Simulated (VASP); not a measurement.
# Pb in VASP: single point with PBE+D3(BJ)

Aim: the single point of Pb with PBE+D3(BJ).

Everything below comes from runs of VASP 6.6.1. Logs are shortened: lines on timing, memory, paths and dates and some standing lists are left out, and cuts for length are marked.

### 1 The cell of the first run

The cell holds a slab with vacuum, 4 atoms: a = 3.618 Å, b = 3.618 Å, c = 28.369 Å, α = 90.00°, β = 90.00°, γ = 120.00°.

### 2 Single point, PBE+D3(BJ)

Contents of INCAR:

```
PREC = Accurate
ENCUT = 400
EDIFF = 1E-6
ISMEAR = 1
SIGMA = 0.1
LREAL = False
LASPH = True
NELM = 120
ALGO = Normal
ISIF = 2
LWAVE = False
LCHARG = True
LDIPOL = True
IDIPOL = 3
DIPOL = 0.5 0.5 0.396
GGA = PE
IVDW = 12
LELF = True
LVHAR = True
LVACPOTAV = True
NBANDS = 36
GGA_COMPAT = False
NELMDL = -8
```

Contents of KPOINTS:

```
regular mesh
0
Gamma
  12 12 1
```

Contents of POSCAR:

```
Pb
1.0
    3.6178544928      0.0000000000      0.0000000000
   -1.8089272464      3.1331538979      0.0000000000
    0.0000000000      0.0000000000     28.3692380013
Pb
4
Direct
    0.0000000000      0.0000000000      0.2468578303
    0.6666666667      0.3333333333      0.3457585243
    0.3333333333      0.6666666667      0.4457955926
    0.0000000000      1.0000000000      0.5440771577
```

Potentials or basis: VASP PAW PBE potentials, release 64 (Pb_d).

Started as:

```
> cat potpaw_PBE.64/Pb_d/POTCAR > POTCAR
> mpirun -np 1 vasp_std > vasp.out
```

OUTCAR:

```text
PREC = Accurate
   ENCUT = 400
   EDIFF = 1E-6
   ISMEAR = 1
   LREAL = False
   LASPH = True
   NELM = 120
   ISIF = 2
   GGA = PE
   IVDW = 12
   NELMDL = -8
 IVDW          = 12

 ion  position               nearest neighbor table
   1  0.000  0.000  0.247-   2 3.50   2 3.50   2 3.50
   2  0.667  0.333  0.346-   1 3.50   1 3.50   1 3.50   3 3.52   3 3.52   3 3.52
   3  0.333  0.667  0.446-   4 3.48   4 3.48   4 3.48   2 3.52   2 3.52   2 3.52
   4  0.000  0.000  0.544-   3 3.48   3 3.48   3 3.48

  LATTYP: Found a hexagonal cell.
 ALAT       =     3.6178544928
 C/A-ratio  =     7.8414535625

  Lattice vectors:

 A1 = (   3.6178544928,   0.0000000000,   0.0000000000)
 A2 = (  -1.8089272464,   3.1331538979,   0.0000000000)
 A3 = (   0.0000000000,   0.0000000000,  28.3692380013)

Analysis of symmetry for initial positions (statically):
=====================================================================
 Subroutine PRICEL returns:
 Original cell was already a primitive cell.

 Routine SETGRP: Setting up the symmetry group for a
 hexagonal supercell.

 Subroutine GETGRP returns: Found  6 space group operations
 (whereof  6 operations were pure point group operations)
 out of a pool of 24 trial point group operations.

The static configuration has the point symmetry C_3v.

Analysis of symmetry for dynamics (positions and initial velocities):
=====================================================================
 Subroutine PRICEL returns:
 Original cell was already a primitive cell.

 Routine SETGRP: Setting up the symmetry group for a
 hexagonal supercell.

 Subroutine GETGRP returns: Found  6 space group operations
 (whereof  6 operations were pure point group operations)
 out of a pool of 24 trial point group operations.

The dynamic configuration has the point symmetry C_3v.

 Subroutine INISYM returns: Found  6 space group operations
 (whereof  6 operations are pure point group operations),
 and found     1 'primitive' translations

----------------------------------------------------------------------------------------

                                     Primitive cell

  volume of cell :     321.5737

  direct lattice vectors                    reciprocal lattice vectors
     3.617854493  0.000000000  0.000000000     0.276406915  0.159583607  0.000000000
    -1.808927246  3.133153898  0.000000000     0.000000000  0.319167214  0.000000000
     0.000000000  0.000000000 28.369238001     0.000000000  0.000000000  0.035249449

  length of vectors
     3.617854493  3.617854493 28.369238001     0.319167214  0.319167214  0.035249449

  position of ions in fractional coordinates (direct lattice)
     0.000000000  0.000000000  0.246857830
     0.666666667  0.333333333  0.345758524
     0.333333333  0.666666667  0.445795593
     0.000000000  0.000000000  0.544077158

  ion indices of the primitive-cell ions
   primitive index   ion index
                 1           1
                 2           2
                 3           3
                 4           4

----------------------------------------------------------------------------------------

 KPOINTS: regular mesh

Automatic generation of k-mesh.
 Grid dimensions read from file:
 generate k-points for:   12   12    1

 Generating k-lattice:

  Cartesian coordinates                     Fractional coordinates (reciprocal lattice)
     0.023033910  0.013298634  0.000000000     0.083333333  0.000000000  0.000000000
     0.000000000  0.026597268  0.000000000     0.000000000  0.083333333  0.000000000
     0.000000000  0.000000000  0.035249449     0.000000000  0.000000000  1.000000000

  Length of vectors
     0.026597268  0.026597268  0.035249449

  Shift w.r.t. Gamma in fractional coordinates (k-lattice)
     0.000000000  0.000000000  0.000000000

 Subroutine IBZKPT returns following result:
 ===========================================

 Found     19 irreducible k-points:

 Following reciprocal coordinates:
            Coordinates               Weight
  0.000000  0.000000  0.000000      1.000000
  0.083333  0.000000  0.000000      6.000000
  0.166667  0.000000  0.000000      6.000000
  0.250000  0.000000  0.000000      6.000000
  0.333333 -0.000000  0.000000      6.000000
  0.416667  0.000000  0.000000      6.000000
[... 11 lines left out ...]
  0.333333  0.250000  0.000000     12.000000
  0.333333  0.333333  0.000000      2.000000
   k-points           NKPTS =     19   k-points in BZ     NKDIM =     19   number of bands    NBANDS=     36
   number of dos      NEDOS =    301   number of ions     NIONS =      4
   total plane-waves  NPLWV = 110592
   dimension x,y,z NGX =    24 NGY =   24 NGZ =  192
   dimension x,y,z NGXF=    48 NGYF=   48 NGZF=  384
   ions per type =               4
   NGX,Y,Z   is equivalent  to a cutoff of  11.03, 11.03, 11.25 a.u.
   NGXF,Y,Z  is equivalent  to a cutoff of  22.06, 22.06, 22.50 a.u.
 SYSTEM =  unknown system
   PREC   = accura    normal or accurate (medium, high low for compatibility)
   ISTART =      0    job   : 0-new  1-cont  2-samecut
   ICHARG =      2    charge: 1-file 2-atom 10-const
   ISPIN  =      1    spin polarized calculation?
   LNONCOLLINEAR =      F non collinear calculations
   LSORBIT =      F    spin-orbit coupling
   LASPH  =      T    aspherical Exc in radial PAW
   ENCUT  =  400.0 eV  29.40 Ry    5.42 a.u.   5.90  5.90 46.26*2*pi/ulx,y,z
   NELM   =    120;   NELMIN=  2; NELMDL= -8     # of ELM steps
   EDIFF  = 0.1E-05   stopping-criterion for ELM
   LREAL  =      F    real-space projection
   EDIFFG = 0.1E-04   stopping-criterion for IOM
   NSW    =      0    number of steps for IOM
   IBRION =     -1    ionic relax: 0-MD 1-quasi-New 2-CG
   NFREE  =      0    steps in history (QN), initial steepest desc. (CG)
   ISIF   =      2    stress and relaxation
   ISYM   =      2    0-nonsym 1-usesym 2-fastsym
   POTIM  = 0.5000    time-step for ionic-motion
   TEBEG  =    0.0;   TEEND  =   0.0 temperature during run
   PSTRESS=    0.0 pullay stress
   NELECT =      56.0000    total number of electrons
   NUPDOWN=      -1.0000    fix difference up-down
   EMIN   =  10.00;   EMAX   =-10.00  energy-range for DOS
   EFERMI =   0.00;   METHOD = LEGACY
   ISMEAR =     1;   SIGMA  =   0.10  broadening in eV -4-tet -1-fermi 0-gaus
   EFERMI_NEDOS =   21; number of points for ismear=-14 and -15
   IALGO  =     38    algorithm
   IMIX   =      4    mixing-type and parameters
     AMIX     =   0.40;   BMIX     =  1.00
     AMIX_MAG =   1.60;   BMIX_MAG =  1.00
  volume/ion in A,a.u.               =      80.39       542.52
  Fermi-wavevector in a.u.,A,eV,Ry     =   0.914206  1.727599 11.371374  0.835772
  Thomas-Fermi vector in A             =   2.038806
   LORBIT       =      0    0 simple, 1 ext, 2 COOP (PROOUT), +10 PAW based schemes
   GGA     = PE    functional components
   LHFCALC =     F    Hartree Fock is set to
   AEXX    =    0.0000 exact exchange contribution
   IVDW    =    12    specifies the selected vdW correction
   LEPSILON=     F    determine dielectric tensor
   LRPA    =     F    only Hartree local field effects (RPA)
 non-spin polarized calculation
 Methfessel and Paxton  Order N= 1 SIGMA  =   0.10
  energy-cutoff  :      400.00
  volume of cell :      321.57
 maximum number of plane-waves:      5868
 NGX is ok and might be reduce to    24

 dipolmoment           0.000000      0.000000     -0.002219 electrons x Angstroem

 number of electron      55.9999964 magnetization

 dipolmoment           0.000000      0.000000      0.000180 electrons x Angstroem

 Free energy of the ion-electron system (eV)
  ---------------------------------------------------
  ext. energy  EPLUGINS =         0.00000000
  ---------------------------------------------------
  free energy    TOTEN  =       -13.87226828 eV

  energy without entropy =      -13.87401358  energy(sigma->0) =      -13.87285005

 E-fermi :   0.2906     XC(G=0):  -4.4891

 val. band max:        0.2393452614   @ k =   0.3333   0.3333   0.0000
 cond. band min:       0.3269902267   @ k =   0.4167   0.1667   0.0000
 fundamental gap:      0.0876449653
 Fermi energy:         0.2905832567

 k-point     1 :       0.0000    0.0000    0.0000
  band No.  band energies     occupation
      1     -16.6776      2.00000
      2     -16.6721      2.00000
      3     -16.6632      2.00000
      4     -16.6632      2.00000
      5     -16.6475      2.00000
      6     -16.6474      2.00000
[... 28 lines left out ...]
     35       5.8515      0.00000
     36       6.1485      0.00000

 k-point     2 :       0.0833    0.0000    0.0000
  band No.  band energies     occupation
      1     -16.6793      2.00000
      2     -16.6741      2.00000
      3     -16.6621      2.00000
      4     -16.6566      2.00000
      5     -16.6469      2.00000
      6     -16.6440      2.00000
[... 28 lines left out ...]
     35       5.5181      0.00000
     36       5.5213      0.00000

 k-point     3 :       0.1667    0.0000    0.0000
  band No.  band energies     occupation
      1     -16.6988      2.00000
      2     -16.6853      2.00000
      3     -16.6615      2.00000
      4     -16.6461      2.00000
      5     -16.6439      2.00000
      6     -16.6359      2.00000
[... 28 lines left out ...]
     35       4.8298      0.00000
     36       5.1678      0.00000
[... 547 lines left out ...]
 k-point    18 :       0.3333    0.2500    0.0000
  band No.  band energies     occupation
      1     -16.7175      2.00000
      2     -16.6942      2.00000
      3     -16.6805      2.00000
      4     -16.6519      2.00000
      5     -16.6434      2.00000
      6     -16.6335      2.00000
[... 28 lines left out ...]
     35       3.3070      0.00000
     36       4.0515      0.00000

 k-point    19 :       0.3333    0.3333    0.0000
  band No.  band energies     occupation
      1     -16.6996      2.00000
      2     -16.6985      2.00000
      3     -16.6980      2.00000
      4     -16.6431      2.00000
      5     -16.6429      2.00000
      6     -16.6155      2.00000
[... 28 lines left out ...]
     35       3.2069      0.00000
     36       3.4142      0.00000

------------------------ aborting loop because EDIFF is reached ----------------------------------------

 Edisp (eV)   -1.22624

 E8    (eV) :    -0.6401

  FORCE on cell =-STRESS in cart. coord.  units (eV):
  Direction    XX          YY          ZZ          XY          YZ          ZX
  --------------------------------------------------------------------------------------
  -------------------------------------------------------------------------------------
  Total      -1.13630    -1.13630    -0.11061     0.00000     0.00000     0.00000
  in kB      -5.66141    -5.66141    -0.55111     0.00000     0.00000     0.00000
  external pressure =       -3.96 kB  Pullay stress =        0.00 kB

 VOLUME and BASIS-vectors are now :
 -----------------------------------------------------------------------------
  energy-cutoff  :      400.00
  volume of cell :      321.57
      direct lattice vectors                 reciprocal lattice vectors
     3.617854493  0.000000000  0.000000000     0.276406915  0.159583607  0.000000000
    -1.808927246  3.133153898  0.000000000     0.000000000  0.319167214  0.000000000
     0.000000000  0.000000000 28.369238001     0.000000000  0.000000000  0.035249449

 POSITION                                       TOTAL-FORCE (eV/Angst)
 -----------------------------------------------------------------------------------
      0.00000      0.00000      7.00317        -0.000000      0.000000      0.006665
      1.80893      1.04438      9.80891        -0.000000      0.000000     -0.006792
     -0.00000      2.08877     12.64688         0.000000      0.000000      0.005172
      0.00000      0.00000     15.43505         0.000000     -0.000000     -0.005045
 -----------------------------------------------------------------------------------
    total drift:                               -0.000000     -0.000000     -0.000887

  FREE ENERGIE OF THE ION-ELECTRON SYSTEM (eV)
  ---------------------------------------------------
  free  energy   TOTEN  =       -15.0985096384 eV

  energy  without entropy=      -15.1002549451  energy(sigma->0) =      -15.09909141

 vacuum level on the upper side and lower side of the slab         4.203         4.200
```

It took 4.3 min on 1 thread of Intel Xeon 8259CL, shared host; peak memory 0.37 GiB.

Results:

| Quantity | Value |
| --- | --- |
| Free energy | -15.0985 eV |
| Largest force | 0.007 eV/Å |
| Band gap on the k mesh | zero (bands 28 and 29 overlap by 4.48 eV) |
| Dispersion energy per atom | -0.307 eV |

Forces on the atoms (eV/Å):
```
Pb   0.000  0.000  0.007
Pb   0.000  0.000 -0.007
Pb   0.000  0.000  0.005
Pb   0.000  0.000 -0.005
```

Caveat: spin-orbit coupling is left out, which moves the levels of the heavy elements.

The gap in the log of VASP goes by the Fermi energy; the results here count the filled bands.